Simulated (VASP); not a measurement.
# Mg3Sb2 (P-3m1) in VASP: a series of runs, part 2 of 2

VASP 6.6.1. Earlier steps stand in the parts before.

## Step 3: Relaxation of shape and atoms at fixed volume, r2SCAN (27.75 Å³/atom)

This run uses another cell than the first one, of 27.75 Å³/atom.

The input, POSCAR:

```
Mg3Sb2
1.0
    4.6558171102      0.0000000000      0.0000000000
   -2.3279085551      4.0320558928      0.0000000000
    0.0000000000      0.0000000000      7.3917953844
Mg Sb
3 2
Direct
    0.3333333333      0.6666666667      0.6338483623
    0.6666666667      0.3333333333      0.3661516377
    0.0000000000      0.0000000000      0.0000000000
    0.3333333333      0.6666666667      0.2303533144
    0.6666666667      0.3333333333      0.7696466856
```

The input, INCAR.step1:

```
PREC = Accurate ; ENCUT = 660
ISMEAR = 0 ; SIGMA = 0.02
LREAL = F ; LASPH = T
NELM = 120 ; GGA = PE
ALGO = Normal ; EDIFF = 1E-5
LWAVE = T ; LCHARG = F
GGA_COMPAT = F ; IBRION = 2
ISIF = 3 ; EDIFFG = -0.005
NELMIN = 4 ; NSW = 100
```

The input, INCAR.step2:

```
PREC = Accurate ; ENCUT = 660
EDIFF = 1E-7 ; ISMEAR = 0
SIGMA = 0.02 ; LREAL = F
LASPH = T ; NELM = 120
ALGO = Normal ; ISIF = 4
LWAVE = F ; LCHARG = F
METAGGA = R2SCAN ; LMIXTAU = T
IBRION = 2 ; NSW = 50
EDIFFG = -0.01 ; ISTART = 1
GGA_COMPAT = F ; NELMIN = 4
```

The input, KPOINTS:

```
regular mesh
0
Gamma
  6 6 4
```

Potentials or basis: VASP PAW PBE potentials, release 64 (Mg, Sb).

Launch:

```
> cat potpaw_PBE.64/Mg/POTCAR potpaw_PBE.64/Sb/POTCAR > POTCAR
> cp INCAR.step1 INCAR
> mpirun -np 1 vasp_std > vasp.out
> cp INCAR.step2 INCAR
> mpirun -np 1 vasp_std > vasp.out
```

OUTCAR:

```text
PREC = Accurate
   ENCUT = 660
   EDIFF = 1E-7
   ISMEAR = 0
   LREAL = F
   LASPH = T
   NELM = 120
   ISIF = 4
   METAGGA = R2SCAN
   IBRION = 2
   NSW = 50
   EDIFFG = -0.01
   ISTART = 1
   NELMIN = 4

 ion  position               nearest neighbor table
   1  0.333  0.667  0.634-   5 2.87   5 2.87   5 2.87   4 2.98   2 3.34   2 3.34   2 3.34
   2  0.667  0.333  0.366-   4 2.87   4 2.87   4 2.87   5 2.98   1 3.34   1 3.34   1 3.34
   3  0.000  0.000  0.000-   4 3.18   5 3.18   4 3.18   5 3.18   5 3.18   4 3.18
   4  0.333  0.667  0.230-   2 2.87   2 2.87   2 2.87   1 2.98   3 3.18   3 3.18   3 3.18
   5  0.667  0.333  0.770-   1 2.87   1 2.87   1 2.87   2 2.98   3 3.18   3 3.18   3 3.18

  LATTYP: Found a hexagonal cell.
 ALAT       =     4.6558171102
 C/A-ratio  =     1.5876472828

  Lattice vectors:

 A1 = (   4.6558171102,   0.0000000000,   0.0000000000)
 A2 = (  -2.3279085551,   4.0320558928,   0.0000000000)
 A3 = (   0.0000000000,   0.0000000000,   7.3917953844)

Analysis of symmetry for initial positions (statically):
=====================================================================
 Subroutine PRICEL returns:
 Original cell was already a primitive cell.

 Routine SETGRP: Setting up the symmetry group for a
 hexagonal supercell.

 Subroutine GETGRP returns: Found 12 space group operations
 (whereof 12 operations were pure point group operations)
 out of a pool of 24 trial point group operations.

The static configuration has the point symmetry D_3d.

Analysis of symmetry for dynamics (positions and initial velocities):
=====================================================================
 Subroutine PRICEL returns:
 Original cell was already a primitive cell.

 Routine SETGRP: Setting up the symmetry group for a
 hexagonal supercell.

 Subroutine GETGRP returns: Found 12 space group operations
 (whereof 12 operations were pure point group operations)
 out of a pool of 24 trial point group operations.

The dynamic configuration has the point symmetry D_3d.

 Subroutine INISYM returns: Found 12 space group operations
 (whereof 12 operations are pure point group operations),
 and found     1 'primitive' translations

----------------------------------------------------------------------------------------

                                     Primitive cell

  volume of cell :     138.7626

  direct lattice vectors                    reciprocal lattice vectors
     4.655817110  0.000000000  0.000000000     0.214785069  0.124006217  0.000000000
    -2.327908555  4.032055893  0.000000000     0.000000000  0.248012435  0.000000000
     0.000000000  0.000000000  7.391795384     0.000000000  0.000000000  0.135285130

  length of vectors
     4.655817110  4.655817110  7.391795384     0.248012435  0.248012435  0.135285130

  position of ions in fractional coordinates (direct lattice)
     0.333333333  0.666666667  0.633848362
     0.666666667  0.333333333  0.366151638
     0.000000000  0.000000000  0.000000000
     0.333333333  0.666666667  0.230353314
     0.666666667  0.333333333  0.769646686

  ion indices of the primitive-cell ions
   primitive index   ion index
                 1           1
                 2           2
                 3           3
                 4           4
                 5           5

----------------------------------------------------------------------------------------

 KPOINTS: regular mesh

Automatic generation of k-mesh.
 Grid dimensions read from file:
 generate k-points for:    6    6    4

 Generating k-lattice:

  Cartesian coordinates                     Fractional coordinates (reciprocal lattice)
     0.035797512  0.020667703  0.000000000     0.166666667  0.000000000  0.000000000
     0.000000000  0.041335406  0.000000000     0.000000000  0.166666667  0.000000000
     0.000000000  0.000000000  0.033821283     0.000000000  0.000000000  0.250000000

  Length of vectors
     0.041335406  0.041335406  0.033821283

  Shift w.r.t. Gamma in fractional coordinates (k-lattice)
     0.000000000  0.000000000  0.000000000

 Subroutine IBZKPT returns following result:
 ===========================================

 Found     24 irreducible k-points:

 Following reciprocal coordinates:
            Coordinates               Weight
  0.000000  0.000000  0.000000      1.000000
  0.166667  0.000000  0.000000      6.000000
  0.333333 -0.000000  0.000000      6.000000
  0.500000  0.000000  0.000000      3.000000
  0.166667  0.166667  0.000000      6.000000
  0.333333  0.166667  0.000000     12.000000
[... 16 lines left out ...]
  0.333333  0.166667  0.500000     12.000000
  0.333333  0.333333  0.500000      2.000000
   k-points           NKPTS =     24   k-points in BZ     NKDIM =     24   number of bands    NBANDS=     12
   number of dos      NEDOS =    301   number of ions     NIONS =      5
   total plane-waves  NPLWV = 102400
   dimension x,y,z NGX =    40 NGY =   40 NGZ =   64
   dimension x,y,z NGXF=    80 NGYF=   80 NGZF=  128
   ions per type =               3   2
   NGX,Y,Z   is equivalent  to a cutoff of  14.28, 14.28, 14.39 a.u.
   NGXF,Y,Z  is equivalent  to a cutoff of  28.57, 28.57, 28.79 a.u.
 SYSTEM =  unknown system
   PREC   = accura    normal or accurate (medium, high low for compatibility)
   ISTART =      1    job   : 0-new  1-cont  2-samecut
   ICHARG =      0    charge: 1-file 2-atom 10-const
   ISPIN  =      1    spin polarized calculation?
   LNONCOLLINEAR =      F non collinear calculations
   LSORBIT =      F    spin-orbit coupling
   LASPH  =      T    aspherical Exc in radial PAW
   ENCUT  =  660.0 eV  48.51 Ry    6.96 a.u.   9.75  9.75 15.48*2*pi/ulx,y,z
   NELM   =    120;   NELMIN=  4; NELMDL=  0     # of ELM steps
   EDIFF  = 0.1E-06   stopping-criterion for ELM
   LREAL  =      F    real-space projection
   EDIFFG = -.1E-01   stopping-criterion for IOM
   NSW    =     50    number of steps for IOM
   IBRION =      2    ionic relax: 0-MD 1-quasi-New 2-CG
   NFREE  =      1    steps in history (QN), initial steepest desc. (CG)
   ISIF   =      4    stress and relaxation
   ISYM   =      2    0-nonsym 1-usesym 2-fastsym
   POTIM  = 0.5000    time-step for ionic-motion
   TEBEG  =    0.0;   TEEND  =   0.0 temperature during run
   PSTRESS=    0.0 pullay stress
   NELECT =      16.0000    total number of electrons
   NUPDOWN=      -1.0000    fix difference up-down
   EMIN   =  10.00;   EMAX   =-10.00  energy-range for DOS
   EFERMI =   0.00;   METHOD = LEGACY
   ISMEAR =     0;   SIGMA  =   0.02  broadening in eV -4-tet -1-fermi 0-gaus
   EFERMI_NEDOS =   21; number of points for ismear=-14 and -15
   IALGO  =     38    algorithm
   IMIX   =      4    mixing-type and parameters
     AMIX     =   0.40;   BMIX     =  1.00
     AMIX_MAG =   1.60;   BMIX_MAG =  1.00
  volume/ion in A,a.u.               =      27.75       187.28
  Fermi-wavevector in a.u.,A,eV,Ry     =   0.796815  1.505762  8.638526  0.634914
  Thomas-Fermi vector in A             =   1.903411
   LORBIT       =      0    0 simple, 1 ext, 2 COOP (PROOUT), +10 PAW based schemes
   METAGGA = R2SCAN    functional components
   LHFCALC =     F    Hartree Fock is set to
   AEXX    =    0.0000 exact exchange contribution
   IVDW    =     0    specifies the selected vdW correction
   LEPSILON=     F    determine dielectric tensor
   LRPA    =     F    only Hartree local field effects (RPA)
 conjugate gradient relaxation of ions
 non-spin polarized calculation
 Gauss-broadening in eV      SIGMA  =   0.02
  energy-cutoff  :      660.00
  volume of cell :      138.76
 maximum number of plane-waves:      5356
 NGX is ok and might be reduce to    40

--------------------------------------- Ionic step        1  -------------------------------------------

 number of electron      16.0000001 magnetization

 Free energy of the ion-electron system (eV)
  ---------------------------------------------------
  ext. energy  EPLUGINS =         0.00000000
  ---------------------------------------------------
  free energy    TOTEN  =       -66.19035142 eV

  energy without entropy =      -66.19035142  energy(sigma->0) =      -66.19035142

------------------------ aborting loop because EDIFF is reached ----------------------------------------

  FORCE on cell =-STRESS in cart. coord.  units (eV):
  Direction    XX          YY          ZZ          XY          YZ          ZX
  --------------------------------------------------------------------------------------
  -------------------------------------------------------------------------------------
  Total       -2.1700961     -2.1700961     -2.0507191      0.0000000      0.0000000      0.0000000
  in kB      -25.0563129    -25.0563129    -23.6779647      0.0000000      0.0000000      0.0000000
  external PRESSURE =     -24.5968635 kB  Pullay stress =       0.0000000 kB
[... 63 lines left out ...]
  energy  without entropy=      -66.1907114083  energy(sigma->0) =      -66.19071141

--------------------------------------- Ionic step        3  -------------------------------------------

 number of electron      16.0000000 magnetization

 Free energy of the ion-electron system (eV)
  ---------------------------------------------------
  ext. energy  EPLUGINS =         0.00000000
  ---------------------------------------------------
  free energy    TOTEN  =       -66.19105232 eV

  energy without entropy =      -66.19105232  energy(sigma->0) =      -66.19105232

 E-fermi :   3.9427     XC(G=0):  -8.9515

 val. band max:        3.8352687680   @ k =   0.0000   0.0000   0.0000
 cond. band min:       4.4724607350   @ k =   0.3333   0.3333   0.0000
 fundamental gap:      0.6371919670
 Fermi energy:         3.9427105918

 k-point     1 :       0.0000    0.0000    0.0000
  band No.  band energies     occupation
      1      -6.5064      2.00000
      2      -5.3490      2.00000
      3      -0.8984      2.00000
      4       2.8115      2.00000
      5       2.8115      2.00000
      6       3.4918      2.00000
      7       3.4918      2.00000
      8       3.8353      2.00000
      9       5.3413      0.00000
     10       5.5675      0.00000
     11       7.2822      0.00000
     12       7.2822      0.00000
[... 375 lines left out ...]
  FREE ENERGIE OF THE ION-ELECTRON SYSTEM (eV)
  ---------------------------------------------------
  free  energy   TOTEN  =       -66.1910523150 eV

  energy  without entropy=      -66.1910523150  energy(sigma->0) =      -66.19105232

 reached required accuracy - stopping structural energy minimisation
```

Wall time 18 min (1 thread of Oxide Virtual Turin-like, shared host); peak memory 0.35 GiB.

What came out:

| Quantity | Value |
| --- | --- |
| Free energy | -66.1911 eV |
| Energy gained by relaxing | 0.1 meV/atom |
| Ionic steps | 3 |
| Pressure after relaxing | -2.4 GPa |
| Largest force after relaxing | 0.007 eV/Å |
| Band gap on the k mesh | 0.64 eV (least direct gap 1.51 eV) |

Forces in eV/Å, atoms in the order of the input:
```
Mg   0.000  0.000 -0.002
Mg   0.000  0.000  0.002
Mg   0.000  0.000  0.000
Sb   0.000  0.000  0.007
Sb   0.000  0.000 -0.007
```

Stress tensor (GPa, compression positive):
```
-2.37  0.00  0.00
 0.00 -2.37  0.00
 0.00  0.00 -2.45
```

The path:
| step | energy change (eV) | largest force (eV/Å) | pressure (GPa) | volume (Å³) |
| --- | --- | --- | --- | --- |
| 1 | 0.0000 | 0.0587 | -2.46 | 138.76 |
| 2 | -0.0004 | 0.0443 | -2.44 | 138.76 |
| 3 | -0.0007 | 0.0069 | -2.40 | 138.76 |

Final structure:
```
CELL_PARAMETERS angstrom
4.64970 0.00000 0.00000
-2.32485 4.02676 0.00000
0.00000 0.00000 7.41126
ATOMIC_POSITIONS crystal
Mg 0.33333 0.66667 0.63390
Mg 0.66667 0.33333 0.36610
Mg 0.00000 0.00000 0.00000
Sb 0.33333 0.66667 0.23167
Sb 0.66667 0.33333 0.76833
```

Caveat: semilocal functionals underestimate gaps, and a narrow one can read as zero; the PAW data sets were made with another functional, which shifts forces and pressure a little; spin-orbit coupling is left out, which moves the levels of the heavy elements.
